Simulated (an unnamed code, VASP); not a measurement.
## Sr in VASP and in the unnamed code

POSCAR

```
Sr
1.0
   -2.4613750000      2.4613750000      2.3886250000
    2.4613750000     -2.4613750000      2.3886250000
    2.4613750000      2.4613750000     -2.3886250000
Sr
1
Direct
    0.0000000000      0.0000000000      0.0000000000
```

Contents of INCAR.step1:

```
SYSTEM = Sr
PREC = Accurate
ENCUT = 520
ISMEAR = 0
SIGMA = 0.15
LREAL = .FALSE.
LASPH = .TRUE.
NELM = 60
NBANDS = 11
GGA = PE
ALGO = Normal
EDIFF = 1E-4
LWAVE = .TRUE.
LCHARG = .FALSE.
```

INCAR.step2

```
SYSTEM = Sr
PREC = Accurate
ENCUT = 520
EDIFF = 1E-7
ISMEAR = 0
SIGMA = 0.15
LREAL = .FALSE.
LASPH = .TRUE.
NELM = 60
ALGO = Normal
ISIF = 2
LWAVE = .FALSE.
LCHARG = .TRUE.
METAGGA = R2SCAN
LMIXTAU = .TRUE.
LELF = .TRUE.
LVHAR = .TRUE.
NBANDS = 11
ISTART = 1
```

The input KPOINTS:

```
regular mesh
0
G
  14 14 14
  0 0 0
```

Input for the unnamed code:

```yaml
crystal:
  lattice:
    - [-2.461375, 2.461375, 2.388625]
    - [2.461375, -2.461375, 2.388625]
    - [2.461375, 2.461375, -2.388625]
  atoms:
    - { symbol: Sr, position: [0.0, 0.0, 0.0] }
basis:
  ecutwfc: 500
kpoints:
  mp_grid: { grid: [14, 14, 14] }
hamiltonian:
  xc: r2scan
scf:
  occupations: { method: gaussian, width: 0.15 }
output:
  forces: true
  stress: true
  eigenvalues: true
  write_density: true
  write_potential: true
  elf: true
  volumetric_format: npy
```

Change from the starting cell: strain +0.015 along x and y, -0.015 along z, atoms carried along.

Alike in both runs: task single point; functional r2SCAN; k mesh 14 × 14 × 14; occupations gaussian, width 0.15 eV; no spin polarisation.

|  | VASP | unnamed code |
| --- | --- | --- |
| version | VASP 6.6.1 | unnamed code |
| potentials or method | VASP PAW PBE potentials, release 64 (Sr_sv) | scalar-relativistic, plane waves, PAW |
| plane-wave cutoff (eV) | 520 | 500 |
| valence electrons in the cell | 10 | 10 |

```csv
,VASP,unnamed code,unnamed code less VASP
gap on the k mesh at the Fermi level (eV),none,none,-
pressure (GPa),-0.3,-0.3,-0.01
```

VASP's potentials were made for PBE, not for r2SCAN. A gap of «none» marks a metal or a gap that the smearing closes.

Time and hardware:

|  | VASP | unnamed code |
| --- | --- | --- |
| wall time | not given | 28 s |
| run on | 1 core | 1 thread |
| processor | Intel Xeon 6975P-C (Granite Rapids) | Arm Neoverse V1 |
| launch command | `mpirun -np 1 vasp_std > vasp.out` | `dft run input.yaml --threads 1 --pin off --max-ram 2560MiB --backend cpu --events-out ev --progress --plain --runs-dir out` |

Each time is that of a single run on a shared host, so it is rough. A time includes anything else that the run computed. The unnamed code was a development build. These times show the scale of the cost.
